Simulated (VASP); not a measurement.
**HgTe: single point with PBE**

HgTe:

```xyz
2
Lattice="0.0000 3.2573 3.2573 3.2573 0.0000 3.2573 3.2573 3.2573 0.0000" Properties=species:S:1:pos:R:3 pbc="T T T"
Hg    0.0000    0.0000    0.0000
Te    1.6287    1.6287    1.6287
```

* Program: VASP 6.6.1
* Task: single point
* Functional: PBE
* Potentials or basis: VASP PAW PBE potentials, release 64 (Hg, Te)
* Cutoff: 500 eV
* k mesh: 12 × 12 × 12
* Occupations: gaussian, width 0.1 eV
* Spin: no spin polarisation
* Dipole correction: no
* Further INCAR settings: ALGO = Normal; EDIFF = 1e-06; NBANDS = 16

- Pressure: 2.6 GPa
- Band gap on the k mesh: zero (filled and empty bands touch)

Levels at points of the mesh, in eV from the Fermi level:
```tsv
k point	band 6	band 7	band 8	band 9	band 10	band 11	band 12	band 13
(0.00, 0.00, 0.00)	-6.78	-0.85	-0.06	-0.06	-0.06	4.21	4.21	4.21
(0.50, 0.00, 0.00)	-6.49	-5.40	-1.01	-1.01	0.64	4.99	4.99	6.80
(0.50, 0.50, 0.00)	-6.35	-5.37	-2.24	-2.24	1.84	2.49	8.07	8.70
```

It took 83 s on 1 thread of Intel Xeon 8481C, on a shared host, peak memory 0.25 GiB.

Caveat: semilocal functionals underestimate gaps, and a narrow one can read as zero; spin-orbit coupling is left out, which moves the levels of the heavy elements.
